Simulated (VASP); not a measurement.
Set up this calculation in VASP 6.6.1, as the native input.

- Task: single point
- Functional: PBEsol
- Potentials or basis: VASP PAW PBE potentials, release 64 (Ca_sv, F)
- Cutoff: 600 eV
- k mesh: 8 × 8 × 8
- Occupations: gaussian, width 0.05 eV
- Spin: no spin polarisation
- Dipole correction: no
- Further INCAR settings: ALGO = Normal; EDIFF = 1e-06; NBANDS = 19

The structure of CaF2 lies in POSCAR:

```
CaF2
1.0
    0.0000000000      2.7103819535      2.7374857730
    2.7103819535      0.0000000000      2.7374857730
    2.7103819535      2.7103819535      0.0000000000
Ca F
1 2
Direct
    0.0000000000      0.0000000000      0.0000000000
    0.2500000000      0.2500000000      0.2500000000
    0.7500000000      0.7500000000      0.7500000000
```

This cell differs from its parent crystal: strain +0.0100 x Voigt [0, 0, 1, 0, 0, 0].

These files were run (other wordings do the same):

INCAR

```
SYSTEM = CaF2
PREC = Accurate
ENCUT = 600
EDIFF = 1E-6
ISMEAR = 0
SIGMA = 0.05
LREAL = .False.
LASPH = .True.
NELM = 120
ALGO = Normal
ISIF = 2
LWAVE = .False.
LCHARG = .False.
GGA = PS
NBANDS = 19
GGA_COMPAT = .False.
```

KPOINTS

```
regular mesh
0
Gamma
  8 8 8
  0 0 0
```

Potentials or basis: VASP PAW PBE potentials, release 64 (Ca_sv, F).

Command:

```bash
$ cat potpaw_PBE.64/Ca_sv/POTCAR potpaw_PBE.64/F/POTCAR > POTCAR
$ mpirun -np 1 vasp_std > vasp.out
```

It gave:

```json
{
 "Pressure": "-0.6 GPa",
 "Band gap on the k mesh": "7.15 eV (least direct gap 7.40 eV)"
}
```

Caveat: the cell differs from its parent crystal (strain +0.0100 x Voigt [0, 0, 1, 0, 0, 0]); the PAW data sets were made with another functional, which shifts forces and pressure a little.

Wall time 41 s on 1 thread of Intel(R) Xeon(R) Platinum 8259CL CPU @ 2.50GHz (Skylake/Cascade Lake) (shared host), peak memory 0.21 GiB.
